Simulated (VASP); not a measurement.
Here is a VASP 6.6.1 calculation.

Contents of INCAR:

```
PREC = Accurate ; ENCUT = 500
EDIFF = 1E-6 ; ISMEAR = -1
SIGMA = 0.15 ; LREAL = F
LASPH = T ; NELM = 200
ALGO = Normal ; ISIF = 2
LWAVE = F ; LCHARG = F
GGA = PS ; NBANDS = 24
GGA_COMPAT = F ; LMAXMIX = 6
```

KPOINTS

```
regular mesh
0
Gamma
  8 8 8
```

The input POSCAR:

```
LaB6
1.0
    4.1303710216      0.0000000000      0.0000000000
    0.0000000000      4.1303710216      0.0000000000
    0.0000000000      0.0000000000      4.1303710216
La B
1 6
Direct
    0.0000000000      0.0000000000      0.0000000000
    0.1996793948      0.5000000000      0.5000000000
    0.5000000000      0.1996793948      0.5000000000
    0.8003206052      0.5000000000      0.5000000000
    0.5000000000      0.8003206052      0.5000000000
    0.5000000000      0.5000000000      0.1996793948
    0.5000000000      0.5000000000      0.8003206052
```

Potentials or basis: VASP PAW PBE potentials, release 64 (La, B).

Launch:

```console
$ cat potpaw_PBE.64/La/POTCAR potpaw_PBE.64/B/POTCAR > POTCAR
$ mpirun -np 1 vasp_std > vasp.out
```

Question: What does it give for the pressure?

Answer: 0.1 GPa.

Question: What does it give for the band gap on the k mesh?

Answer: Zero (an odd number of electrons rules out a gap without spin polarisation).

Question: What does it give for the largest force?

Answer: 0.030 eV/Å.

Forces on the atoms (eV/Å):
```
La   0.000  0.000  0.000
B   -0.030  0.000  0.000
B    0.000 -0.030  0.000
B    0.030  0.000  0.000
B    0.000  0.030  0.000
B    0.000  0.000 -0.030
B    0.000  0.000  0.030
```

Caveat: the PAW data sets were made with another functional, which shifts forces and pressure a little; spin-orbit coupling is left out, which moves the levels of the heavy elements; an odd number of electrons without spin polarisation forces a metal; a magnetic or distorted state may lie lower.

The PBEsol single point behind this (7 atoms in its input) took 2 min of wall time on one MPI rank of Intel Xeon (Emerald Rapids). The host was shared with other jobs.
